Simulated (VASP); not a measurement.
## K: single point with PBE

Crystal: K.

```
K
1.0
     3.45988    0.00000    0.00000
    -1.72994    2.99634    0.00000
     0.00000    0.00000   11.30347
K
4
Direct
  0.00000 0.00000 0.00000
  0.33333 0.66667 0.25000
  0.00000 0.00000 0.50000
  0.66667 0.33333 0.75000
```

This isn't the form of K at room conditions, which is bcc.

```
Program                : VASP 6.6.1
Task                   : single point
Functional             : PBE
Potentials or basis    : VASP PAW PBE potentials, release 64 (K_sv)
Cutoff                 : 520 eV
k mesh                 : 6 × 6 × 2
Occupations            : gaussian, width 0.1 eV
Spin                   : no spin polarisation
Dipole correction      : no
Further INCAR settings : ALGO = Fast; EDIFF = 1e-06; NBANDS = 26
```

```json
{
 "Pressure": "16.9 GPa",
 "Band gap on the k mesh": "zero (bands 18 and 19 overlap by 2.87 eV)"
}
```

Levels at points of the mesh, in eV from the Fermi level:
| k point | band 15 | band 16 | band 17 | band 18 | band 19 | band 20 | band 21 | band 22 |
| --- | --- | --- | --- | --- | --- | --- | --- | --- |
| (0.00, 0.00, 0.00) | -15.46 | -15.46 | -3.48 | -1.95 | -1.94 | -0.15 | 1.86 | 2.88 |
| (0.50, 0.00, 0.00) | -15.63 | -15.59 | -0.28 | -0.22 | 0.24 | 0.41 | 1.19 | 1.42 |
| (0.00, 0.00, 0.50) | -15.48 | -15.48 | -3.04 | -3.04 | -0.71 | -0.71 | 2.12 | 2.12 |
| (0.50, 0.00, 0.50) | -15.62 | -15.62 | -0.06 | -0.06 | 0.07 | 0.07 | 1.29 | 1.29 |

Run time: 51 s on 1 thread of AMD EPYC 9R45 96-Core Processor (Zen 5), with other jobs on the host, peak memory 0.2 GiB.

Caveat: the cell stands under pressure.
